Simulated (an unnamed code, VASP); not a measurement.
# ZrOs3: VASP beside the unnamed code

```
Zr Os
1.0
     5.69499    0.00000    0.00000
    -2.84750    4.93201    0.00000
     0.00000    0.00000    4.51915
Zr Os
2 6
Direct
  0.33333 0.66667 0.25000
  0.66667 0.33333 0.75000
  0.83684 0.67369 0.25000
  0.16316 0.83684 0.75000
  0.32631 0.16316 0.25000
  0.16316 0.32631 0.75000
  0.83684 0.16316 0.25000
  0.67369 0.83684 0.75000
```

Alike in both runs: functional PBE; k mesh 6 × 6 × 4; occupations gaussian, width 0.1 eV; no spin polarisation.

The unnamed code relaxed the structure, and its values are those at the end. VASP's run is a single point on that final structure, the one shown.

|  | VASP | unnamed code |
| --- | --- | --- |
| version | VASP 6.6.1 | unnamed code |
| potentials or method | VASP PAW PBE potentials, release 64 (Zr_sv, Os) | scalar-relativistic, plane waves, PAW |
| plane-wave cutoff (eV) | 520 | 420 |
| valence electrons in the cell | 72 | 120 |

```csv
,VASP,unnamed code,unnamed code less VASP
gap on the k mesh at the Fermi level (eV),none,none,-
pressure (GPa),-0.1,-0.1,-0.01
rms of the force components (eV/Å),0.007,0.002,-0.0056
```

A gap of «none» marks a metal or a gap that the smearing closes. VASP's potentials hold 72 valence electrons a cell and the unnamed code's 120, so a difference there can come from the potentials and not from the codes.

Neither program's run includes spin-orbit coupling.

Run times:

|  | VASP | unnamed code |
| --- | --- | --- |
| wall time | not given | 59 s |
| run on | 1 core | 1 thread |
| processor | Intel Xeon 6975P-C (Granite Rapids) | Arm Neoverse V1 |
| launch command | `mpirun -np 1 vasp_std > vasp.out` | `dft run input.yaml --threads 1 --pin off --max-ram 2560MiB --backend cpu --events-out ev --progress --plain --runs-dir out` |

Each run was timed once on a shared host, so it is rough. The unnamed code's time covers its whole relaxation, of 5 steps. The unnamed code was a development build. These times show the scale of the cost.
